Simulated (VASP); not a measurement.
# La4O (I4/mmm) in VASP: notebook

La4O is run at these levels: PBE; tasks: single point, relaxation of cell and atoms.

Program: VASP 6.6.1. These are calculated values, not measurements. Logs are shortened: lines on timing, memory, paths and dates and some standing lists are left out, and cuts for length are marked.

### 1 The cell of the first run

The structure is tetragonal, space group I4/mmm (No. 139). Conventional cell: a = 7.160 Å, b = 7.160 Å, c = 6.164 Å, α = 90.00°, β = 90.00°, γ = 90.00°. Within 2.5 Å of La (site symmetry m2m) lie 1 O at 1.92 Å. Within 2.5 Å of O (site symmetry 4/mmm) lie 4 La at 1.92 Å.

The cell was generated, and may not be a known phase.

### 2 Single point, PBE

File INCAR:

```
ALGO = Normal ; EDIFF = 1E-6
ENCUT = 520 ; GGA = PE
ISIF = 2 ; ISMEAR = 0
LASPH = T ; LCHARG = F
LREAL = F ; LWAVE = F
NBANDS = 33 ; NELM = 100
PREC = Accurate ; SIGMA = 0.1
```

File KPOINTS:

```
k-points
0
Gamma
  4 4 4
```

File POSCAR:

```
La4O
1.0
   -3.5801017400      3.5801017400      3.0821054300
    3.5801017400     -3.5801017400      3.0821054300
    3.5801017400      3.5801017400     -3.0821054300
La O
4 1
Direct
    0.5000000000      0.7680149600      0.2680149600
    0.5000000000      0.2319850400      0.7319850400
    0.7680149600      0.5000000000      0.2680149600
    0.2319850400      0.5000000000      0.7319850400
    0.5000000000      0.5000000000      0.0000000000
```

Potentials or basis: VASP PAW PBE potentials, release 64 (La, O).

Run with:

```
> cat potpaw_PBE.64/La/POTCAR potpaw_PBE.64/O/POTCAR > POTCAR
> mpirun -np 1 vasp_std > vasp.out
```

OUTCAR:

```text
EDIFF = 1E-6
   ENCUT = 520
   GGA = PE
   ISIF = 2
   ISMEAR = 0
   LASPH = T
   LREAL = F
   NELM = 100
   PREC = Accurate

 ion  position               nearest neighbor table
   1  0.500  0.768  0.268-   5 1.92   3 2.71   4 2.71   2 3.32
   2  0.500  0.232  0.732-   5 1.92   4 2.71   3 2.71   1 3.32
   3  0.768  0.500  0.268-   5 1.92   1 2.71   2 2.71   4 3.32
   4  0.232  0.500  0.732-   5 1.92   2 2.71   1 2.71   3 3.32
   5  0.500  0.500  0.000-   1 1.92   2 1.92   3 1.92   4 1.92

  LATTYP: Found a body centered tetragonal cell.
 ALAT       =     7.1602034800
 C/A-ratio  =     0.8608988386

  Lattice vectors:

 A1 = (  -3.5801017400,   3.5801017400,   3.0821054300)
 A2 = (   3.5801017400,  -3.5801017400,   3.0821054300)
 A3 = (   3.5801017400,   3.5801017400,  -3.0821054300)

Analysis of symmetry for initial positions (statically):
=====================================================================
 Subroutine PRICEL returns:
 Original cell was already a primitive cell.

 Routine SETGRP: Setting up the symmetry group for a
 body centered tetragonal supercell.

 Subroutine GETGRP returns: Found 16 space group operations
 (whereof 16 operations were pure point group operations)
 out of a pool of 16 trial point group operations.

The static configuration has the point symmetry D_4h.

Analysis of symmetry for dynamics (positions and initial velocities):
=====================================================================
 Subroutine PRICEL returns:
 Original cell was already a primitive cell.

 Routine SETGRP: Setting up the symmetry group for a
 body centered tetragonal supercell.

 Subroutine GETGRP returns: Found 16 space group operations
 (whereof 16 operations were pure point group operations)
 out of a pool of 16 trial point group operations.

The dynamic configuration has the point symmetry D_4h.

 Subroutine INISYM returns: Found 16 space group operations
 (whereof 16 operations are pure point group operations),
 and found     1 'primitive' translations

----------------------------------------------------------------------------------------

                                     Primitive cell

  volume of cell :     158.0150

  direct lattice vectors                    reciprocal lattice vectors
    -3.580101740  3.580101740  3.082105430     0.000000000  0.139660835  0.162226767
     3.580101740 -3.580101740  3.082105430     0.139660835  0.000000000  0.162226767
     3.580101740  3.580101740 -3.082105430     0.139660835  0.139660835  0.000000000

  length of vectors
     5.927362889  5.927362889  5.927362889     0.214062311  0.214062311  0.197510248

  position of ions in fractional coordinates (direct lattice)
     0.500000000  0.768014960  0.268014960
     0.500000000  0.231985040  0.731985040
     0.768014960  0.500000000  0.268014960
     0.231985040  0.500000000  0.731985040
     0.500000000  0.500000000  0.000000000

  ion indices of the primitive-cell ions
   primitive index   ion index
                 1           1
                 2           2
                 3           3
                 4           4
                 5           5

----------------------------------------------------------------------------------------

 KPOINTS: k-points

Automatic generation of k-mesh.
 Grid dimensions read from file:
 generate k-points for:    4    4    4

 Generating k-lattice:

  Cartesian coordinates                     Fractional coordinates (reciprocal lattice)
     0.000000000  0.034915209  0.040556692     0.250000000  0.000000000 -0.000000000
     0.034915209  0.000000000  0.040556692     0.000000000  0.250000000 -0.000000000
     0.034915209  0.034915209  0.000000000     0.000000000  0.000000000  0.250000000

  Length of vectors
     0.053515578  0.053515578  0.049377562

  Shift w.r.t. Gamma in fractional coordinates (k-lattice)
     0.000000000  0.000000000  0.000000000

 Subroutine IBZKPT returns following result:
 ===========================================

 Found     13 irreducible k-points:

 Following reciprocal coordinates:
            Coordinates               Weight
  0.000000  0.000000  0.000000      1.000000
  0.250000  0.000000 -0.000000      8.000000
  0.500000  0.000000 -0.000000      4.000000
  0.250000  0.250000 -0.000000      8.000000
  0.500000  0.250000 -0.000000     16.000000
 -0.250000  0.250000  0.000000      4.000000
  0.500000  0.500000 -0.000000      2.000000
  0.250000  0.250000  0.250000      2.000000
 -0.250000  0.250000  0.250000      4.000000
  0.500000  0.500000  0.250000      4.000000
 -0.250000  0.500000  0.250000      8.000000
 -0.250000 -0.250000  0.250000      2.000000
  0.500000  0.500000  0.500000      1.000000
   k-points           NKPTS =     13   k-points in BZ     NKDIM =     13   number of bands    NBANDS=     33
   number of dos      NEDOS =    301   number of ions     NIONS =      5
   total plane-waves  NPLWV = 110592
   dimension x,y,z NGX =    48 NGY =   48 NGZ =   48
   dimension x,y,z NGXF=    96 NGYF=   96 NGZF=   96
   ions per type =               4   1
   NGX,Y,Z   is equivalent  to a cutoff of  13.46, 13.46, 13.46 a.u.
   NGXF,Y,Z  is equivalent  to a cutoff of  26.93, 26.93, 26.93 a.u.
 SYSTEM =  unknown system
   PREC   = accura    normal or accurate (medium, high low for compatibility)
   ISTART =      0    job   : 0-new  1-cont  2-samecut
   ICHARG =      2    charge: 1-file 2-atom 10-const
   ISPIN  =      1    spin polarized calculation?
   LNONCOLLINEAR =      F non collinear calculations
   LSORBIT =      F    spin-orbit coupling
   LASPH  =      T    aspherical Exc in radial PAW
   ENCUT  =  520.0 eV  38.22 Ry    6.18 a.u.  11.02 11.02 11.02*2*pi/ulx,y,z
   NELM   =    100;   NELMIN=  2; NELMDL= -5     # of ELM steps
   EDIFF  = 0.1E-05   stopping-criterion for ELM
   LREAL  =      F    real-space projection
   EDIFFG = 0.1E-04   stopping-criterion for IOM
   NSW    =      0    number of steps for IOM
   IBRION =     -1    ionic relax: 0-MD 1-quasi-New 2-CG
   NFREE  =      0    steps in history (QN), initial steepest desc. (CG)
   ISIF   =      2    stress and relaxation
   ISYM   =      2    0-nonsym 1-usesym 2-fastsym
   POTIM  = 0.5000    time-step for ionic-motion
   TEBEG  =    0.0;   TEEND  =   0.0 temperature during run
   PSTRESS=    0.0 pullay stress
   NELECT =      50.0000    total number of electrons
   NUPDOWN=      -1.0000    fix difference up-down
   EMIN   =  10.00;   EMAX   =-10.00  energy-range for DOS
   EFERMI =   0.00;   METHOD = LEGACY
   ISMEAR =     0;   SIGMA  =   0.10  broadening in eV -4-tet -1-fermi 0-gaus
   EFERMI_NEDOS =   21; number of points for ismear=-14 and -15
   IALGO  =     38    algorithm
   IMIX   =      4    mixing-type and parameters
     AMIX     =   0.40;   BMIX     =  1.00
     AMIX_MAG =   1.60;   BMIX_MAG =  1.00
  volume/ion in A,a.u.               =      31.60       213.27
  Fermi-wavevector in a.u.,A,eV,Ry     =   1.115575  2.108131 16.932553  1.244508
  Thomas-Fermi vector in A             =   2.252181
   LORBIT       =      0    0 simple, 1 ext, 2 COOP (PROOUT), +10 PAW based schemes
   GGA     = PE    functional components
   LHFCALC =     F    Hartree Fock is set to
   AEXX    =    0.0000 exact exchange contribution
   IVDW    =     0    specifies the selected vdW correction
   LEPSILON=     F    determine dielectric tensor
   LRPA    =     F    only Hartree local field effects (RPA)
 non-spin polarized calculation
 Gauss-broadening in eV      SIGMA  =   0.10
  energy-cutoff  :      520.00
  volume of cell :      158.01
 maximum number of plane-waves:      4272
 NGX is ok and might be reduce to    48

 number of electron      49.9999997 magnetization

 Free energy of the ion-electron system (eV)
  ---------------------------------------------------
  ext. energy  EPLUGINS =         0.00000000
  ---------------------------------------------------
  free energy    TOTEN  =       -19.20054861 eV

  energy without entropy =      -19.17794796  energy(sigma->0) =      -19.18924829

 E-fermi :   7.3783     XC(G=0):  -9.1573

 val. band max:        7.3661371250   @ k =   0.0000   0.0000   0.0000
 cond. band min:       7.3784962780   @ k =   0.2500   0.2500   0.2500
 fundamental gap:      0.0123591530
 Fermi energy:         7.3782659846

 k-point     1 :       0.0000    0.0000    0.0000
  band No.  band energies     occupation
      1     -26.9749      2.00000
      2     -25.4126      2.00000
      3     -25.4126      2.00000
      4     -24.5324      2.00000
      5     -18.3421      2.00000
      6     -11.8521      2.00000
[... 25 lines left out ...]
     32       8.7826      0.00000
     33       8.9163      0.00000

 k-point     2 :       0.2500    0.0000   -0.0000
  band No.  band energies     occupation
      1     -26.9468      2.00000
      2     -25.4670      2.00000
      3     -25.4153      2.00000
      4     -24.5205      2.00000
      5     -18.2733      2.00000
      6     -12.0990      2.00000
[... 25 lines left out ...]
     32       8.8781      0.00000
     33       9.0748      0.00000

 k-point     3 :       0.5000    0.0000   -0.0000
  band No.  band energies     occupation
      1     -26.9171      2.00000
      2     -25.5216      2.00000
      3     -25.4180      2.00000
      4     -24.5100      2.00000
      5     -18.2022      2.00000
      6     -12.3270      2.00000
[... 25 lines left out ...]
     32       9.0803      0.00000
     33       9.2051      0.00000

 k-point     4 :       0.2500    0.2500   -0.0000
  band No.  band energies     occupation
      1     -26.9174      2.00000
      2     -25.4734      2.00000
      3     -25.4690      2.00000
      4     -24.5067      2.00000
      5     -18.2037      2.00000
      6     -12.0884      2.00000
[... 277 lines left out ...]
     32       9.0510      0.00000
     33       9.1224      0.00000

 k-point    12 :      -0.2500   -0.2500    0.2500
  band No.  band energies     occupation
      1     -26.9464      2.00000
      2     -25.4180      2.00000
      3     -25.4180      2.00000
      4     -24.5797      2.00000
      5     -18.2989      2.00000
      6     -11.8190      2.00000
[... 25 lines left out ...]
     32       8.6962      0.00000
     33       8.8850      0.00000

 k-point    13 :       0.5000    0.5000    0.5000
  band No.  band energies     occupation
      1     -26.9180      2.00000
      2     -25.4236      2.00000
      3     -25.4236      2.00000
      4     -24.6264      2.00000
      5     -18.2536      2.00000
      6     -11.7838      2.00000
[... 25 lines left out ...]
     32       8.7887      0.00000
     33       9.4782      0.00000

------------------------ aborting loop because EDIFF is reached ----------------------------------------

  FORCE on cell =-STRESS in cart. coord.  units (eV):
  Direction    XX          YY          ZZ          XY          YZ          ZX
  --------------------------------------------------------------------------------------
  -------------------------------------------------------------------------------------
  Total       43.4507183     43.4507183     -1.1694303      0.0000000      0.0000000     -0.0000000
  in kB      440.5643219    440.5643219    -11.8573247      0.0000000      0.0000000     -0.0000000
  external PRESSURE =     289.7571064 kB  Pullay stress =       0.0000000 kB

 VOLUME and BASIS-vectors are now :
 -----------------------------------------------------------------------------
  energy-cutoff  :      520.00
  volume of cell :      158.01
      direct lattice vectors                 reciprocal lattice vectors
    -3.580101740  3.580101740  3.082105430     0.000000000  0.139660835  0.162226767
     3.580101740 -3.580101740  3.082105430     0.139660835  0.000000000  0.162226767
     3.580101740  3.580101740 -3.082105430     0.139660835  0.139660835  0.000000000

 POSITION                                       TOTAL-FORCE (eV/Angst)
 -----------------------------------------------------------------------------------
      1.91904     -0.00000      3.08211        11.189135      0.000000      0.000000
      1.66106      3.58010      0.00000       -11.189135      0.000000      0.000000
     -0.00000      1.91904      3.08211         0.000000     11.189135      0.000000
      3.58010      1.66106      0.00000         0.000000    -11.189135      0.000000
      0.00000      0.00000      3.08211         0.000000     -0.000000      0.000000
 -----------------------------------------------------------------------------------
    total drift:                                0.000000     -0.000000      0.000000

  FREE ENERGIE OF THE ION-ELECTRON SYSTEM (eV)
  ---------------------------------------------------
  free  energy   TOTEN  =       -19.2005486144 eV

  energy  without entropy=      -19.1779479625  energy(sigma->0) =      -19.18924829
```

It took 5.5 min on 1 thread of Intel Xeon 8259CL, shared host; peak memory 0.32 GiB.

What came out:

```yaml
Free_energy: -19.2005 eV
Pressure: 29.0 GPa
Largest_force: 11.189 eV/Å
Band_gap_on_the_k_mesh: zero (bands 25 and 26 overlap by 0.40 eV)
```

Forces in eV/Å, atoms in the order of the input:
```
La   11.189   0.000   0.000
La  -11.189   0.000   0.000
La    0.000  11.189   0.000
La    0.000 -11.189   0.000
O     0.000   0.000   0.000
```

Levels at points of the mesh, in eV from the Fermi level:
```tsv
k point	band 23	band 24	band 25	band 26	band 27	band 28
(0.00, 0.00, 0.00)	-0.01	-0.01	0.18	0.18	0.22	0.53
(0.50, 0.00, 0.00)	-0.93	-0.84	-0.14	-0.03	-0.03	0.51
(0.50, 0.50, 0.00)	-0.83	-0.70	0.08	0.57	0.60	0.64
(0.50, 0.50, 0.50)	-0.46	-0.46	-0.27	-0.19	0.45	0.57
```

Caveat: the stress differs along the axes, from -1 to 44 GPa; spin-orbit coupling is left out, which moves the levels of the heavy elements; forces of over 1 eV/Å act on the atoms, so gaps and moduli don't describe the material at rest.

(Continued in part 2 of 2.)

The gap in the log of VASP goes by the Fermi energy; the results here count the filled bands.